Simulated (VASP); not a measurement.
# Ag (Fm-3m) in VASP: single point with LDA

Aim: the single point of Ag with LDA.

Everything below comes from runs of VASP 6.6.1. Logs are shortened: lines on timing, memory, paths and dates and some standing lists are left out, and cuts for length are marked.

## (1) The cell of the first run

Symmetry: Fm-3m, No. 225, cubic system. The conventional cell has a = 4.002 Å, b = 4.002 Å, c = 4.002 Å, α = 90.00°, β = 90.00°, γ = 90.00°. Within 3.7 Å of Ag (site symmetry m-3m) lie 12 Ag at 2.83 Å.

## (2) Single point, LDA

The input, INCAR:

```
PREC = Accurate
ENCUT = 500
EDIFF = 1E-6
ISMEAR = 0
SIGMA = 0.1
LREAL = False
LASPH = True
NELM = 120
ALGO = Normal
ISIF = 2
LWAVE = False
LCHARG = True
GGA = CA
LELF = True
LVHAR = True
NBANDS = 12
GGA_COMPAT = False
```

The input, KPOINTS:

```
Automatic mesh
0
Gamma
  18 18 18
```

The input, POSCAR:

```
Ag
1.0
    0.0000000000      2.0011641936      2.0011641936
    2.0011641936      0.0000000000      2.0011641936
    2.0011641936      2.0011641936      0.0000000000
Ag
1
Direct
    0.0000000000      0.0000000000      0.0000000000
```

Potentials or basis: VASP PAW LDA potentials, release 64 (Ag).

Run with:

```
cat potpaw_LDA.64/Ag/POTCAR > POTCAR
mpirun -np 1 vasp_std > vasp.out
```

OUTCAR:

```text
PREC = Accurate
   ENCUT = 500
   EDIFF = 1E-6
   ISMEAR = 0
   LREAL = False
   LASPH = True
   NELM = 120
   ISIF = 2
   GGA = CA

 ion  position               nearest neighbor table
   1  0.000  0.000  0.000-

  LATTYP: Found a face centered cubic cell.
 ALAT       =     4.0023283872

  Lattice vectors:

 A1 = (   0.0000000000,   2.0011641936,   2.0011641936)
 A2 = (   2.0011641936,   0.0000000000,   2.0011641936)
 A3 = (   2.0011641936,   2.0011641936,   0.0000000000)

Analysis of symmetry for initial positions (statically):
=====================================================================
 Subroutine PRICEL returns:
 Original cell was already a primitive cell.

 Routine SETGRP: Setting up the symmetry group for a
 face centered cubic supercell.

 Subroutine GETGRP returns: Found 48 space group operations
 (whereof 48 operations were pure point group operations)
 out of a pool of 48 trial point group operations.

The static configuration has the point symmetry O_h .

Analysis of symmetry for dynamics (positions and initial velocities):
=====================================================================
 Subroutine PRICEL returns:
 Original cell was already a primitive cell.

 Routine SETGRP: Setting up the symmetry group for a
 face centered cubic supercell.

 Subroutine GETGRP returns: Found 48 space group operations
 (whereof 48 operations were pure point group operations)
 out of a pool of 48 trial point group operations.

The dynamic configuration has the point symmetry O_h .

 Subroutine INISYM returns: Found 48 space group operations
 (whereof 48 operations are pure point group operations),
 and found     1 'primitive' translations

----------------------------------------------------------------------------------------

                                     Primitive cell

  volume of cell :      16.0280

  direct lattice vectors                    reciprocal lattice vectors
     0.000000000  2.001164194  2.001164194    -0.249854560  0.249854560  0.249854560
     2.001164194  0.000000000  2.001164194     0.249854560 -0.249854560  0.249854560
     2.001164194  2.001164194  0.000000000     0.249854560  0.249854560 -0.249854560

  length of vectors
     2.830073543  2.830073543  2.830073543     0.432760793  0.432760793  0.432760793

  position of ions in fractional coordinates (direct lattice)
     0.000000000  0.000000000  0.000000000

  ion indices of the primitive-cell ions
   primitive index   ion index
                 1           1

----------------------------------------------------------------------------------------

 KPOINTS: Automatic mesh

Automatic generation of k-mesh.
 Grid dimensions read from file:
 generate k-points for:   18   18   18

 Generating k-lattice:

  Cartesian coordinates                     Fractional coordinates (reciprocal lattice)
    -0.013880809  0.013880809  0.013880809     0.055555556  0.000000000  0.000000000
     0.013880809 -0.013880809  0.013880809     0.000000000  0.055555556  0.000000000
     0.013880809  0.013880809 -0.013880809     0.000000000  0.000000000  0.055555556

  Length of vectors
     0.024042266  0.024042266  0.024042266

  Shift w.r.t. Gamma in fractional coordinates (k-lattice)
     0.000000000  0.000000000  0.000000000

 Subroutine IBZKPT returns following result:
 ===========================================

 Found    195 irreducible k-points:

 Following reciprocal coordinates:
            Coordinates               Weight
  0.000000  0.000000  0.000000      1.000000
  0.055556  0.000000  0.000000      8.000000
  0.111111  0.000000  0.000000      8.000000
  0.166667  0.000000  0.000000      8.000000
  0.222222  0.000000  0.000000      8.000000
  0.277778  0.000000  0.000000      8.000000
[... 16 lines left out ...]
 -0.277778  0.055556  0.000000     24.000000
 -0.222222  0.055556  0.000000     24.000000
 [... further k-points ...]
   k-points           NKPTS =    195   k-points in BZ     NKDIM =    195   number of bands    NBANDS=     12
   number of dos      NEDOS =    301   number of ions     NIONS =      1
   total plane-waves  NPLWV =  13824
   dimension x,y,z NGX =    24 NGY =   24 NGZ =   24
   dimension x,y,z NGXF=    48 NGYF=   48 NGZF=   48
   ions per type =               1
   NGX,Y,Z   is equivalent  to a cutoff of  14.10, 14.10, 14.10 a.u.
   NGXF,Y,Z  is equivalent  to a cutoff of  28.20, 28.20, 28.20 a.u.
 SYSTEM =  unknown system
   PREC   = accura    normal or accurate (medium, high low for compatibility)
   ISTART =      0    job   : 0-new  1-cont  2-samecut
   ICHARG =      2    charge: 1-file 2-atom 10-const
   ISPIN  =      1    spin polarized calculation?
   LNONCOLLINEAR =      F non collinear calculations
   LSORBIT =      F    spin-orbit coupling
   LASPH  =      T    aspherical Exc in radial PAW
   ENCUT  =  500.0 eV  36.75 Ry    6.06 a.u.   5.16  5.16  5.16*2*pi/ulx,y,z
   NELM   =    120;   NELMIN=  2; NELMDL= -5     # of ELM steps
   EDIFF  = 0.1E-05   stopping-criterion for ELM
   LREAL  =      F    real-space projection
   EDIFFG = 0.1E-04   stopping-criterion for IOM
   NSW    =      0    number of steps for IOM
   IBRION =     -1    ionic relax: 0-MD 1-quasi-New 2-CG
   NFREE  =      0    steps in history (QN), initial steepest desc. (CG)
   ISIF   =      2    stress and relaxation
   ISYM   =      2    0-nonsym 1-usesym 2-fastsym
   POTIM  = 0.5000    time-step for ionic-motion
   TEBEG  =    0.0;   TEEND  =   0.0 temperature during run
   PSTRESS=    0.0 pullay stress
   NELECT =      11.0000    total number of electrons
   NUPDOWN=      -1.0000    fix difference up-down
   EMIN   =  10.00;   EMAX   =-10.00  energy-range for DOS
   EFERMI =   0.00;   METHOD = LEGACY
   ISMEAR =     0;   SIGMA  =   0.10  broadening in eV -4-tet -1-fermi 0-gaus
   EFERMI_NEDOS =   21; number of points for ismear=-14 and -15
   IALGO  =     38    algorithm
   IMIX   =      4    mixing-type and parameters
     AMIX     =   0.40;   BMIX     =  1.00
     AMIX_MAG =   1.60;   BMIX_MAG =  1.00
  volume/ion in A,a.u.               =      16.03       108.16
  Fermi-wavevector in a.u.,A,eV,Ry     =   1.444041  2.728843 28.371628  2.085256
  Thomas-Fermi vector in A             =   2.562381
   LORBIT       =      0    0 simple, 1 ext, 2 COOP (PROOUT), +10 PAW based schemes
   GGA     = CA    functional components
   LHFCALC =     F    Hartree Fock is set to
   AEXX    =    0.0000 exact exchange contribution
   IVDW    =     0    specifies the selected vdW correction
   LEPSILON=     F    determine dielectric tensor
   LRPA    =     F    only Hartree local field effects (RPA)
 non-spin polarized calculation
 Gauss-broadening in eV      SIGMA  =   0.10
  energy-cutoff  :      500.00
  volume of cell :       16.03
 maximum number of plane-waves:       419
 NGX is ok and might be reduce to    24

 number of electron      11.0000002 magnetization

 Free energy of the ion-electron system (eV)
  ---------------------------------------------------
  ext. energy  EPLUGINS =         0.00000000
  ---------------------------------------------------
  free energy    TOTEN  =        -3.78481289 eV

  energy without entropy =       -3.78385844  energy(sigma->0) =       -3.78433567

 E-fermi :   9.0257     XC(G=0): -12.9504

 val. band max:        8.9886521894   @ k =   0.5000   0.2778   0.1111
 cond. band min:       9.1812275066   @ k =   0.5000   0.1111   0.0000
 fundamental gap:      0.1925753172
 Fermi energy:         9.0257239584

 k-point     1 :       0.0000    0.0000    0.0000
  band No.  band energies     occupation
      1       0.7530      2.00000
      2       4.0413      2.00000
      3       4.0413      2.00000
      4       4.0413      2.00000
      5       5.2173      2.00000
      6       5.2173      2.00000
      7      25.1831      0.00000
      8      29.0584      0.00000
      9      29.0584      0.00000
     10      29.0584      0.00000
     11      34.2354      0.00000
     12      35.6553      0.00000

 k-point     2 :       0.0556    0.0000    0.0000
  band No.  band energies     occupation
      1       0.8548      2.00000
      2       4.0151      2.00000
      3       4.0715      2.00000
      4       4.0715      2.00000
      5       5.2050      2.00000
      6       5.2050      2.00000
      7      25.2300      0.00000
      8      28.2379      0.00000
      9      29.1217      0.00000
     10      29.1217      0.00000
     11      34.4311      0.00000
     12      35.4895      0.00000

 k-point     3 :       0.1111    0.0000    0.0000
  band No.  band energies     occupation
      1       1.1492      2.00000
      2       3.9530      2.00000
      3       4.1501      2.00000
      4       4.1501      2.00000
      5       5.1806      2.00000
      6       5.1806      2.00000
      7      25.1283      0.00000
      8      26.7561      0.00000
      9      29.2865      0.00000
     10      29.2865      0.00000
     11      33.5143      0.00000
     12      34.9571      0.00000
[... 286 lines left out ...]
 k-point    23 :      -0.2778    0.0556    0.0000
  band No.  band energies     occupation
      1       2.4323      2.00000
      2       4.1864      2.00000
      3       4.2593      2.00000
      4       4.6426      2.00000
      5       5.3713      2.00000
      6       5.8957      2.00000
      7      18.8862      0.00000
      8      25.2792      0.00000
      9      27.7040      0.00000
     10      30.3007      0.00000
     11      31.9136      0.00000
     12      32.2474      0.00000

 k-point    24 :      -0.2222    0.0556    0.0000
  band No.  band energies     occupation
      1       2.2552      2.00000
      2       4.0143      2.00000
      3       4.3164      2.00000
      4       4.3231      2.00000
      5       5.1563      2.00000
      6       5.5613      2.00000
      7      21.0709      0.00000
      8      25.6169      0.00000
      9      28.2562      0.00000
     10      31.0120      0.00000
     11      31.3578      0.00000
     12      32.4859      0.00000

 [... further k-points ...]
[... 5 lines left out ...]
  --------------------------------------------------------------------------------------
  -------------------------------------------------------------------------------------
  Total        0.0137944      0.0137944      0.0137944      0.0000000      0.0000000      0.0000000
  in kB        1.3789109      1.3789109      1.3789109      0.0000000      0.0000000      0.0000000
  external PRESSURE =       1.3789109 kB  Pullay stress =       0.0000000 kB

 VOLUME and BASIS-vectors are now :
 -----------------------------------------------------------------------------
  energy-cutoff  :      500.00
  volume of cell :       16.03
      direct lattice vectors                 reciprocal lattice vectors
     0.000000000  2.001164194  2.001164194    -0.249854560  0.249854560  0.249854560
     2.001164194  0.000000000  2.001164194     0.249854560 -0.249854560  0.249854560
     2.001164194  2.001164194  0.000000000     0.249854560  0.249854560 -0.249854560

 POSITION                                       TOTAL-FORCE (eV/Angst)
 -----------------------------------------------------------------------------------
      0.00000      0.00000      0.00000         0.000000      0.000000      0.000000
 -----------------------------------------------------------------------------------
    total drift:                               -0.000000      0.000000      0.000000

  FREE ENERGIE OF THE ION-ELECTRON SYSTEM (eV)
  ---------------------------------------------------
  free  energy   TOTEN  =        -3.7848128916 eV

  energy  without entropy=       -3.7838584418  energy(sigma->0) =       -3.78433567
```

Wall time 14 s (1 thread of Intel Xeon 8481C, shared host); peak memory 0.16 GiB.

What came out:

```yaml
Free_energy: -3.7848 eV
Pressure: 0.1 GPa
Band_gap_on_the_k_mesh: zero (an odd number of electrons rules out a gap without spin polarisation)
```

The gap in the log of VASP goes by the Fermi energy; the results here count the filled bands.